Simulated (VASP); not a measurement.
# SnSeO in VASP: notebook, part 2 of 2

VASP 6.6.1. Earlier steps stand in the parts before.

## 3. Single point, PBE

The input, INCAR:

```
SYSTEM = SnSeO
  PREC = Accurate
  ENCUT = 520
  EDIFF = 1E-6
  ISMEAR = -1
  SIGMA = 0.02
  LREAL = .False.
  LASPH = .True.
  NELM = 120
  ALGO = Normal
  ISIF = 2
  LWAVE = .False.
  LCHARG = .True.
  LDIPOL = .True.
  IDIPOL = 3
  DIPOL = 0.5 0.5 0.303
  GGA = PE
  LELF = .True.
  LVHAR = .True.
  LVACPOTAV = .True.
  NBANDS = 20
  GGA_COMPAT = .False.
  NELMDL = -8
```

The input, KPOINTS:

```
regular mesh
0
Gamma
  6 6 1
  0 0 0
```

The input, POSCAR:

```
SnSeO
1.0
    3.4132070511      0.0000000000      0.0000000000
   -1.7066035255      2.9559240146      0.0000000000
    0.0000000000      0.0000000000     29.7091691608
Sn O Se
1 1 1
Direct
    0.3333333333      0.6666666667      0.3123265743
    0.6666666667      0.3333333333      0.3466445678
    0.6666666667      0.3333333333      0.2498391937
```

Potentials or basis: VASP PAW PBE potentials, release 64 (Sn_d, O, Se).

Launch:

```sh
> cat potpaw_PBE.64/Sn_d/POTCAR potpaw_PBE.64/O/POTCAR potpaw_PBE.64/Se/POTCAR > POTCAR
> mpirun -np 1 vasp_std > vasp.out
```

Wall time 57 s (1 thread of Intel Xeon 6975P-C (Granite Rapids), shared host); peak memory 0.42 GiB.

It converged, with:

```
Free energy            : -13.4013 eV
Largest force          : 0.574 eV/Å
Band gap on the k mesh : zero (bands 13 and 14 overlap by 0.41 eV)
```

Forces on the atoms (eV/Å):
```
Sn   0.000  0.000  0.233
O    0.000  0.000  0.340
Se   0.000  0.000 -0.574
```

Levels at points of the mesh, in eV from the Fermi level:
| k point | band 11 | band 12 | band 13 | band 14 | band 15 | band 16 |
| --- | --- | --- | --- | --- | --- | --- |
| (0.00, 0.00, 0.00) | -2.42 | -1.10 | 0.42 | 0.42 | 3.83 | 4.85 |
| (0.50, 0.00, 0.00) | -4.44 | -1.46 | -0.94 | 0.41 | 1.95 | 4.72 |

Caveat: spin-orbit coupling is left out, which moves the levels of the heavy elements.

## 4. Single point, PBE

The input, INCAR:

```
SYSTEM = SnSeO
PREC = Accurate ; ENCUT = 520
EDIFF = 1E-6 ; ISMEAR = 0
SIGMA = 0.05 ; LREAL = .FALSE.
LASPH = .TRUE. ; NELM = 120
ALGO = Normal ; ISIF = 2
LWAVE = .FALSE. ; LCHARG = .FALSE.
LDIPOL = .TRUE. ; IDIPOL = 3
DIPOL = 0.5 0.5 0.303 ; GGA = PE
NBANDS = 20 ; GGA_COMPAT = .FALSE.
NELMDL = -8
```

The input, KPOINTS:

```
regular mesh
0
G
  6 6 1
  0 0 0
```

POSCAR is that of step 3.

Potentials or basis: VASP PAW PBE potentials, release 64 (Sn_d, O, Se).

Launch:

```sh
> cat potpaw_PBE.64/Sn_d/POTCAR potpaw_PBE.64/O/POTCAR potpaw_PBE.64/Se/POTCAR > POTCAR
> mpirun -np 1 vasp_std > vasp.out
```

OUTCAR:

```text
SYSTEM = SnSeO
   PREC = Accurate
   ENCUT = 520
   EDIFF = 1E-6
   ISMEAR = 0
   LREAL = .FALSE.
   LASPH = .TRUE.
   NELM = 120
   ISIF = 2
   GGA = PE
   NELMDL = -8

 ion  position               nearest neighbor table
   1  0.333  0.667  0.312-   2 2.22   2 2.22   2 2.22   3 2.71   3 2.71   3 2.71
   2  0.667  0.333  0.347-   1 2.22   1 2.22   1 2.22
   3  0.667  0.333  0.250-   1 2.71   1 2.71   1 2.71

  LATTYP: Found a hexagonal cell.
 ALAT       =     3.4132070511
 C/A-ratio  =     8.7041801789

  Lattice vectors:

 A1 = (   3.4132070511,   0.0000000000,   0.0000000000)
 A2 = (  -1.7066035255,   2.9559240146,   0.0000000000)
 A3 = (   0.0000000000,   0.0000000000,  29.7091691608)

Analysis of symmetry for initial positions (statically):
=====================================================================
 Subroutine PRICEL returns:
 Original cell was already a primitive cell.

 Routine SETGRP: Setting up the symmetry group for a
 hexagonal supercell.

 Subroutine GETGRP returns: Found  6 space group operations
 (whereof  6 operations were pure point group operations)
 out of a pool of 24 trial point group operations.

The static configuration has the point symmetry C_3v.

Analysis of symmetry for dynamics (positions and initial velocities):
=====================================================================
 Subroutine PRICEL returns:
 Original cell was already a primitive cell.

 Routine SETGRP: Setting up the symmetry group for a
 hexagonal supercell.

 Subroutine GETGRP returns: Found  6 space group operations
 (whereof  6 operations were pure point group operations)
 out of a pool of 24 trial point group operations.

The dynamic configuration has the point symmetry C_3v.

 Subroutine INISYM returns: Found  6 space group operations
 (whereof  6 operations are pure point group operations),
 and found     1 'primitive' translations

[... 102 lines left out ...]
   LORBIT       =      0    0 simple, 1 ext, 2 COOP (PROOUT), +10 PAW based schemes
   GGA     = PE    functional components
   LHFCALC =     F    Hartree Fock is set to
   AEXX    =    0.0000 exact exchange contribution
   IVDW    =     0    specifies the selected vdW correction
   LEPSILON=     F    determine dielectric tensor
   LRPA    =     F    only Hartree local field effects (RPA)
 non-spin polarized calculation
 Gauss-broadening in eV      SIGMA  =   0.05
  energy-cutoff  :      520.00
  volume of cell :      299.74
 maximum number of plane-waves:      8107
 NGX is ok and might be reduce to    28
   NGX = 13   NGY = 13   NGZ =111

 dipolmoment           0.000000      0.000000     -0.001075 electrons x Angstroem

 number of electron      26.0000005 magnetization

 dipolmoment           0.000000      0.000000      0.043104 electrons x Angstroem

 Free energy of the ion-electron system (eV)
  ---------------------------------------------------
  ext. energy  EPLUGINS =         0.00000000
  ---------------------------------------------------
  free energy    TOTEN  =       -13.40131437 eV

  energy without entropy =      -13.39369881  energy(sigma->0) =      -13.39750659

 E-fermi :  -3.2874     XC(G=0):  -2.2838

 val. band max:       -3.3182635797   @ k =   0.1667   0.0000   0.0000
 cond. band min:      -3.2745857755   @ k =   0.1667   0.0000   0.0000
 fundamental gap:      0.0436778043
 Fermi energy:        -3.2874273837

 k-point     1 :       0.0000    0.0000    0.0000
  band No.  band energies     occupation
      1     -25.6713      2.00000
      2     -25.6713      2.00000
      3     -25.6473      2.00000
      4     -25.5372      2.00000
      5     -25.5372      2.00000
      6     -22.4006      2.00000
[... 150 lines left out ...]
     19       5.9959      0.00000
     20       6.2997      0.00000

------------------------ aborting loop because EDIFF is reached ----------------------------------------

 vacuum level on the upper side and lower side of the slab       (xc-potential included)         0.374        -0.386

  FORCE on cell =-STRESS in cart. coord.  units (eV):
  Direction    XX          YY          ZZ          XY          YZ          ZX
  --------------------------------------------------------------------------------------
  -------------------------------------------------------------------------------------
  Total        1.1497920      1.1497920      1.3852112      0.0000000      0.0000000     -0.0000000
  in kB        6.1458711      6.1458711      7.4042347      0.0000000      0.0000000     -0.0000000
  external PRESSURE =       6.5653256 kB  Pullay stress =       0.0000000 kB

 VOLUME and BASIS-vectors are now :
 -----------------------------------------------------------------------------
  energy-cutoff  :      520.00
  volume of cell :      299.74
      direct lattice vectors                 reciprocal lattice vectors
     3.413207051  0.000000000  0.000000000     0.292979589  0.169151845  0.000000000
    -1.706603526  2.955924015  0.000000000     0.000000000  0.338303689  0.000000000
     0.000000000  0.000000000 29.709169161     0.000000000  0.000000000  0.033659642

 POSITION                                       TOTAL-FORCE (eV/Angst)
 -----------------------------------------------------------------------------------
     -0.00000      1.97062      9.27896        -0.000000      0.000000      0.241787
      1.70660      0.98531     10.29852         0.000000      0.000000      0.337171
      1.70660      0.98531      7.42251         0.000000      0.000000     -0.578959
 -----------------------------------------------------------------------------------
    total drift:                               -0.000000     -0.000000      0.000708

  FREE ENERGIE OF THE ION-ELECTRON SYSTEM (eV)
  ---------------------------------------------------
  free  energy   TOTEN  =       -13.4013143741 eV

  energy  without entropy=      -13.3936988071  energy(sigma->0) =      -13.39750659

 vacuum level on the upper side and lower side of the slab         2.536         1.763
```

It took 61 s on 1 thread of Intel Xeon 6975P-C (Granite Rapids), shared host; peak memory 0.42 GiB.

Results:

* Free energy: -13.4013 eV
* Largest force: 0.579 eV/Å
* Band gap on the k mesh: zero (bands 13 and 14 overlap by 0.41 eV)

Forces on the atoms (eV/Å):
```
Sn   0.000  0.000  0.242
O    0.000  0.000  0.337
Se   0.000  0.000 -0.579
```

Levels at points of the mesh, in eV from the Fermi level:
```csv
k point,band 11,band 12,band 13,band 14,band 15,band 16
"(0.00, 0.00, 0.00)",-2.42,-1.10,0.42,0.42,3.83,4.86
"(0.50, 0.00, 0.00)",-4.44,-1.46,-0.94,0.41,1.95,4.72
```

Caveat: spin-orbit coupling is left out, which moves the levels of the heavy elements.

## 5. Single point, PBE+D3(BJ)

The input, INCAR:

```
  ALGO = Normal
  DIPOL = 0.5 0.5 0.303
  EDIFF = 1E-6
  ENCUT = 520
  GGA = PE
  GGA_COMPAT = F
  IDIPOL = 3
  ISIF = 2
  ISMEAR = -1
  IVDW = 12
  LASPH = T
  LCHARG = T
  LDIPOL = T
  LELF = T
  LREAL = F
  LVACPOTAV = T
  LVHAR = T
  LWAVE = F
  NBANDS = 20
  NELM = 120
  NELMDL = -8
  PREC = Accurate
  SIGMA = 0.02
```

The input, KPOINTS:

```
k-points
0
Gamma
  6 6 1
```

POSCAR is that of step 4.

Launch:

```sh
> cat potpaw_PBE.64/Sn_d/POTCAR potpaw_PBE.64/O/POTCAR potpaw_PBE.64/Se/POTCAR > POTCAR
> mpirun -np 1 vasp_std > vasp.out
```

It took 58 s on 1 thread of Intel Xeon 6975P-C (Granite Rapids), shared host; peak memory 0.43 GiB.

It converged, with:

```
Free energy                : -13.9863 eV
Largest force              : 0.512 eV/Å
Band gap on the k mesh     : zero (bands 13 and 14 overlap by 0.41 eV)
Dispersion energy per atom : -0.195 eV
```

Forces in eV/Å, atoms in the order of the input:
```
Sn   0.000  0.000  0.202
O    0.000  0.000  0.311
Se   0.000  0.000 -0.512
```

Levels at points of the mesh, in eV from the Fermi level:
```
           k point  band 9  band 10  band 11  band 12  band 13  band 14  band 15  band 16  band 17  band 18
(0.00, 0.00, 0.00)   -3.58    -3.58    -2.42    -1.10     0.42     0.42     3.83     4.85     5.30     5.63
(0.50, 0.00, 0.00)   -5.16    -4.76    -4.44    -1.46    -0.94     0.41     1.95     4.72     6.42     7.05
```

Caveat: spin-orbit coupling is left out, which moves the levels of the heavy elements.

## 6. The runs side by side

| level | smearing | gap on the mesh (eV) | largest force (eV/Å) |
| --- | --- | --- | --- |
| PBE | methfessel-paxton 0.001 eV | none | 0.44 |
| PBE | fermi-dirac 0.02 eV | none | 0.57 |
| PBE | gaussian 0.05 eV | none | 0.58 |
| PBE+D3(BJ) | fermi-dirac 0.02 eV | none | 0.51 |

Alike in all rows: task single point; potentials or basis VASP PAW PBE potentials, release 64 (Sn_d, O, Se); no spin polarisation; cell as given; k mesh 6 × 6 × 1; cutoff (eV) 520.

Caveats: spin-orbit coupling is left out, which moves the levels of the heavy elements.

Absolute energies hang on the potentials; compare differences alone.

The gap in the log of VASP goes by the Fermi energy; the results here count the filled bands.